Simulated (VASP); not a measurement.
# LuIO in VASP: single point with revPBE

Aim: the single point of LuIO with revPBE.

Everything below comes from runs of VASP 6.6.1. Logs are shortened: lines on timing, memory, paths and dates and some standing lists are left out, and cuts for length are marked.

### Step 1. The cell of the first run

The cell holds a disordered packing, 6 atoms: a = 5.259 Å, b = 5.964 Å, c = 5.000 Å, α = 95.50°, β = 99.28°, γ = 99.56°.

### Step 2. Single point, revPBE

The input, POSCAR:

```
LuIO
1.0
    5.1248060000     -0.5764680000     -1.0321390000
   -0.3091560000      5.9530410000      0.1855300000
    0.1009000000     -0.6291970000      4.9596130000
Lu I O
2 2 2
Direct
    0.7231970000      0.5496480000      0.4097700000
    0.2160700000      0.7435740000      0.9939080000
    0.4399310000      0.2460200000      0.8240820000
    0.1396000000      0.2349430000      0.2709040000
    0.9380900000      0.0258130000      0.6089590000
    0.4365830000      0.8828340000      0.5423640000
```

The input, INCAR.step1:

```
SYSTEM = LuIO
PREC = Accurate
ENCUT = 520
EDIFF = 1E-6
ISMEAR = -5
SIGMA = 0.1
LREAL = .FALSE.
LASPH = .TRUE.
NELM = 60
ALGO = Normal
ISIF = 2
LWAVE = .FALSE.
LCHARG = .TRUE.
GGA = RE
NBANDS = 47
```

The input, KPOINTS.step1:

```
regular mesh
0
G
  4 3 4
  0 0 0
```

The input, INCAR.step2:

```
SYSTEM = LuIO
PREC = Accurate
ENCUT = 520
EDIFF = 1E-6
ISMEAR = -5
SIGMA = 0.1
LREAL = .FALSE.
LASPH = .TRUE.
NELM = 60
ALGO = Normal
ISIF = 2
LWAVE = .FALSE.
LCHARG = .FALSE.
GGA = RE
LORBIT = 10
NBANDS = 47
NEDOS = 1001
ICHARG = 11
```

The input, KPOINTS.step2:

```
regular mesh
0
G
  6 5 6
  0 0 0
```

Potentials or basis: VASP PAW PBE potentials, release 64 (Lu, I, O).

On the command line:

```
> cat potpaw_PBE.64/Lu/POTCAR potpaw_PBE.64/I/POTCAR potpaw_PBE.64/O/POTCAR > POTCAR
> cp INCAR.step1 INCAR
> cp KPOINTS.step1 KPOINTS
> mpirun -np 1 vasp_std > vasp.out
> cp INCAR.step2 INCAR
> cp KPOINTS.step2 KPOINTS
> mpirun -np 1 vasp_std > vasp.out
```

OUTCAR:

```text
SYSTEM = LuIO
   PREC = Accurate
   ENCUT = 520
   EDIFF = 1E-6
   ISMEAR = -5
   LREAL = .FALSE.
   LASPH = .TRUE.
   NELM = 60
   ISIF = 2
   GGA = RE
   LORBIT = 10
   ICHARG = 11

 ion  position               nearest neighbor table
   1  0.723  0.550  0.410-   6 2.78   4 3.23   4 3.25   3 3.26   3 3.28   2 3.53   2 3.54   2 3.69

   2  0.216  0.744  0.994-   6 2.79   6 2.83   4 3.23   3 3.27   4 3.44   3 3.45   1 3.53   1 3.54
                             1 3.69
   3  0.440  0.246  0.824-   6 2.46   5 2.74   4 2.94   4 2.94   1 3.26   2 3.27   1 3.28   2 3.45

   4  0.140  0.235  0.271-   5 2.47   3 2.94   3 2.94   1 3.23   2 3.23   1 3.25   2 3.44
   5  0.938  0.026  0.609-   4 2.47   3 2.74
   6  0.437  0.883  0.542-   3 2.46   1 2.78   2 2.79   2 2.83

  LATTYP: Found a triclinic cell.
 ALAT       =     5.0003830638
 B/A-ratio  =     2.4050883354
 C/A-ratio  =     1.1926985630
 COS(alpha) =     0.0070512722
 COS(beta)  =     0.0957906650
 COS(gamma) =     0.9020634272

  Lattice vectors:

 A1 = (   0.1009000000,  -0.6291970000,   4.9596130000)
 A2 = (  -4.9230060000,  -0.6819260000,  10.9513650000)
 A3 = (   0.3091560000,  -5.9530410000,  -0.1855300000)

Analysis of symmetry for initial positions (statically):
=====================================================================
 Subroutine PRICEL returns:
 Original cell was already a primitive cell.

 Routine SETGRP: Setting up the symmetry group for a
 triclinic supercell.

 Subroutine GETGRP returns: Found  1 space group operations
 (whereof  1 operations were pure point group operations)
 out of a pool of  2 trial point group operations.

The static configuration has the point symmetry C_1 .

Analysis of symmetry for dynamics (positions and initial velocities):
=====================================================================
 Subroutine PRICEL returns:
 Original cell was already a primitive cell.

 Routine SETGRP: Setting up the symmetry group for a
 triclinic supercell.

 Subroutine GETGRP returns: Found  1 space group operations
 (whereof  1 operations were pure point group operations)
 out of a pool of  2 trial point group operations.

The dynamic configuration has the point symmetry C_1 .

[... 111 lines left out ...]
   NSW    =      0    number of steps for IOM
   IBRION =     -1    ionic relax: 0-MD 1-quasi-New 2-CG
   NFREE  =      0    steps in history (QN), initial steepest desc. (CG)
   ISIF   =      2    stress and relaxation
   ISYM   =      2    0-nonsym 1-usesym 2-fastsym
   POTIM  = 0.5000    time-step for ionic-motion
   TEBEG  =    0.0;   TEEND  =   0.0 temperature during run
   PSTRESS=    0.0 pullay stress
   NELECT =      76.0000    total number of electrons
   NUPDOWN=      -1.0000    fix difference up-down
   EMIN   =  10.00;   EMAX   =-10.00  energy-range for DOS
   EFERMI =   0.00;   METHOD = LEGACY
   ISMEAR =    -5;   SIGMA  =   0.10  broadening in eV -4-tet -1-fermi 0-gaus
   EFERMI_NEDOS =   21; number of points for ismear=-14 and -15
   IALGO  =     38    algorithm
   IMIX   =      4    mixing-type and parameters
     AMIX     =   0.40;   BMIX     =  1.00
     AMIX_MAG =   1.60;   BMIX_MAG =  1.00
  volume/ion in A,a.u.               =      25.24       170.32
  Fermi-wavevector in a.u.,A,eV,Ry     =   1.300990  2.458514 23.028878  1.692575
  Thomas-Fermi vector in A             =   2.432153
   LORBIT       =     10    0 simple, 1 ext, 2 COOP (PROOUT), +10 PAW based schemes
   GGA     = RE    functional components
   LHFCALC =     F    Hartree Fock is set to
   AEXX    =    0.0000 exact exchange contribution
   IVDW    =     0    specifies the selected vdW correction
   LEPSILON=     F    determine dielectric tensor
   LRPA    =     F    only Hartree local field effects (RPA)
 non-spin polarized calculation
 Fermi weights with tetrahedron method with Bloechl corrections
  energy-cutoff  :      520.00
  volume of cell :      151.43
 maximum number of plane-waves:      4096

 number of electron      76.0000011 magnetization

 Free energy of the ion-electron system (eV)
  ---------------------------------------------------
  ext. energy  EPLUGINS =         0.00000000
  ---------------------------------------------------
  free energy    TOTEN  =       -20.78829718 eV

  energy without entropy =      -20.78829718  energy(sigma->0) =      -20.78829718

 E-fermi :   4.0593     XC(G=0):  -9.5208

 val. band max:        4.1178290940   @ k =   0.3333   0.2000   0.0000
 cond. band min:       4.0456950504   @ k =   0.1667  -0.4000   0.3333
 fundamental gap:     -0.0721340436
 Fermi energy:         4.0592897381

 k-point     1 :       0.0000    0.0000    0.0000
  band No.  band energies     occupation
      1     -53.8046      2.00000
      2     -53.5315      2.00000
      3     -24.4490      2.00000
      4     -24.4217      2.00000
      5     -24.3034      2.00000
      6     -24.1873      2.00000
[... 1189 lines left out ...]
     46       7.2675      0.00000
     47       7.4518      0.00000

 [... further k-points ...]
[... 5 lines left out ...]
  --------------------------------------------------------------------------------------
  -------------------------------------------------------------------------------------
  Total        3.8038084    -11.7518294      0.6367848     -0.0812965     -1.7585213      1.5250709
  in kB       40.2450931   -124.3368268      6.7373175     -0.8601340    -18.6055257     16.1355706
  external PRESSURE =     -25.7848054 kB  Pullay stress =       0.0000000 kB

 VOLUME and BASIS-vectors are now :
 -----------------------------------------------------------------------------
  energy-cutoff  :      520.00
  volume of cell :      151.43
      direct lattice vectors                 reciprocal lattice vectors
     5.124806000 -0.576468000 -1.032139000     0.195742039  0.010248950 -0.002682016
    -0.309156000  5.953041000  0.185530000     0.023168736  0.168532927  0.020909431
     0.100900000 -0.629197000  4.959613000     0.039868937 -0.004171610  0.200288301

 POSITION                                       TOTAL-FORCE (eV/Angst)
 -----------------------------------------------------------------------------------
      3.57766      2.59735      1.38784        -0.703522      1.464785      1.161448
      0.97772      3.67661      4.84434         1.022690      1.335277     -0.462437
      2.26165      0.69245      3.67870         2.766965      1.221878      0.706751
      0.67012      1.14770      1.24308        -2.608654      0.747022      0.443892
      4.86099     -0.77027      2.05675         0.316598     -1.714105     -0.449865
      2.01919      4.66262      2.40309        -0.794077     -3.054857     -1.399789
 -----------------------------------------------------------------------------------
    total drift:                               -0.001354      0.000892     -0.002217

  FREE ENERGIE OF THE ION-ELECTRON SYSTEM (eV)
  ---------------------------------------------------
  free  energy   TOTEN  =       -20.7882971798 eV

  energy  without entropy=      -20.7882971798  energy(sigma->0) =      -20.78829718

 total charge

# of ion       s       p       d       f       tot
--------------------------------------------------
    1        2.260   6.013   0.611  13.981  22.864
    2        2.279   6.010   0.541  13.981  22.811
    3        1.561   2.608   0.090   0.000   4.259
    4        1.546   2.651   0.081   0.000   4.278
    5        1.608   3.172   0.000   0.000   4.780
    6        1.595   3.212   0.000   0.000   4.808
--------------------------------------------------
tot         10.849  23.666   1.323  27.962  63.801
```

OUTCAR.step1:

```text
SYSTEM = LuIO
   PREC = Accurate
   ENCUT = 520
   EDIFF = 1E-6
   ISMEAR = -5
   LREAL = .FALSE.
   LASPH = .TRUE.
[... 1446 lines left out ...]
      0.67012      1.14770      1.24308        -2.631958      0.750008      0.436891
      4.86099     -0.77027      2.05675         0.336325     -1.721671     -0.438974
      2.01919      4.66262      2.40309        -0.810120     -3.043342     -1.394955
 -----------------------------------------------------------------------------------
    total drift:                               -0.000895      0.000204     -0.000502

  FREE ENERGIE OF THE ION-ELECTRON SYSTEM (eV)
  ---------------------------------------------------
  free  energy   TOTEN  =       -20.7993938195 eV

  energy  without entropy=      -20.7993938195  energy(sigma->0) =      -20.79939382
```

OSZICAR.step1:

```text
N       E                     dE             d eps       ncg     rms          rms(c)
DAV:   1     0.758426048468E+03    0.75843E+03   -0.29336E+04  3599   0.474E+03
DAV:   2     0.122479349186E+03   -0.63595E+03   -0.60355E+03  2955   0.904E+02
DAV:   3    -0.116199107321E+02   -0.13410E+03   -0.12792E+03  2946   0.200E+02
[... 13 lines left out ...]
DAV:  17    -0.207993917020E+02   -0.57738E-05   -0.17745E-05  2984   0.217E-02    0.186E-02
DAV:  18    -0.207993939460E+02   -0.22440E-05   -0.44520E-06  2096   0.865E-03    0.102E-02
DAV:  19    -0.207993958742E+02   -0.19283E-05   -0.44609E-06  2000   0.656E-03    0.441E-03
DAV:  20    -0.207993938731E+02    0.20012E-05   -0.12194E-06  1768   0.571E-03    0.258E-03
DAV:  21    -0.207993938195E+02    0.53591E-07   -0.19883E-07  1761   0.310E-03
   1 F= -.20799394E+02 E0= -.20799394E+02  d E =0.000000E+00
```

Run time: 21 min. Hardware: 1 thread of Intel Xeon 8481C, shared host; peak memory 0.67 GiB.

Results:

| Quantity | Value |
| --- | --- |
| Valence electrons inside the program's atomic spheres | Lu 22.86, 22.81; I 4.26, 4.28; O 4.78, 4.81 |

Levels at points of the mesh, in eV from the Fermi level:
| k point | band 34 | band 35 | band 36 | band 37 | band 38 | band 39 | band 40 | band 41 | band 42 | band 43 |
| --- | --- | --- | --- | --- | --- | --- | --- | --- | --- | --- |
| (0.00, 0.00, 0.00) | -2.04 | -1.51 | -1.29 | -1.02 | -0.52 | 0.10 | 1.04 | 1.29 | 1.51 | 2.16 |
| (0.50, 0.00, 0.00) | -2.16 | -1.77 | -1.16 | -0.91 | -0.12 | 0.24 | 0.66 | 0.90 | 1.55 | 2.12 |
| (0.00, 0.00, 0.50) | -1.98 | -1.64 | -1.31 | -0.54 | -0.25 | 0.25 | 0.54 | 1.21 | 1.88 | 2.37 |
| (0.50, 0.00, 0.50) | -1.81 | -1.53 | -0.92 | -0.31 | -0.12 | 0.38 | 0.68 | 1.45 | 1.95 | 2.15 |

Caveat: the PAW data sets were made with another functional, which shifts forces and pressure a little; spin-orbit coupling is left out, which moves the levels of the heavy elements; tetrahedron occupations give inexact forces and stress in metals.
